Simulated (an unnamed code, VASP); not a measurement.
## SrMgCl4 in VASP and in the unnamed code

```
Sr Mg Cl
1.0
     5.03252    0.00336   -0.67335
     0.01015    5.07193   -0.00676
    -1.90523   -0.01402   13.48975
Sr Mg Cl
2 2 8
Cartesian
  2.0483 2.6918 3.0327
  1.0965 2.6906 9.7757
  -0.9559 -0.7884 6.7479
  -0.0074 -0.7855 0.0035
  1.7184 0.1234 1.3261
  0.7688 0.1194 8.0753
  -0.2168 2.7174 5.0827
  -1.1704 2.7060 11.8311
  2.3593 0.1233 4.7403
  1.4042 0.1169 11.4890
  -0.7216 2.7176 1.6508
  -1.6741 2.7163 8.3981
```

Change from the starting cell: cell x2, atoms moved at random (sigma 0.15 Å) and cell strained at random (1.5 %), then relaxed without symmetry.

Alike in both runs: functional PBE; k mesh 4 × 4 × 1; occupations gaussian, width 0.1 eV; no spin polarisation.

The unnamed code relaxed the structure, and its values are those at the end. VASP's run is a single point on that final structure, the one shown.

|  | VASP | unnamed code |
| --- | --- | --- |
| version | VASP 6.6.1 | unnamed code |
| potentials or method | VASP PAW PBE potentials, release 64 (Sr_sv, Mg, Cl), cutoff 520 eV | scalar-relativistic, plane waves, PAW |
| valence electrons in the cell | 80 | 96 |

The unnamed code gave:

| Property | Result |
| --- | --- |
| gap on the k mesh at the Fermi level (eV) | 4.79 |
| least direct gap on the mesh (eV) | 4.93 |
| pressure (GPa) | 0.1 |
| rms of the force components (eV/Å) | 0.007 |

What did VASP give for the same quantities?

gap on the k mesh at the Fermi level (eV): 4.79; least direct gap on the mesh (eV): 4.93; pressure (GPa): 0.0; rms of the force components (eV/Å): 0.013.

The functional is the same, so the differences come from potentials, cutoffs and numerics. VASP's potentials hold 80 valence electrons a cell and the unnamed code's 96, so a difference there can come from the potentials and not from the codes.

The k mesh is coarse, so the values compare programs but aren't converged.

Run times:

|  | VASP | unnamed code |
| --- | --- | --- |
| wall time | not given | 135 s |
| run on | 1 core | 1 thread |
| processor | Intel Xeon 6975P-C (Granite Rapids) | Arm Neoverse V2 |
| launch command | `mpirun -np 1 vasp_std > vasp.out` | `dft run input.yaml --threads 1 --pin off --max-ram 2048MiB --backend cpu --events-out ev --progress --plain --runs-dir out` |

Each time is that of a single run on a shared host, so it is rough. The unnamed code's time covers its whole relaxation, of 10 steps. The unnamed code was a development build. These times show the scale of the cost.
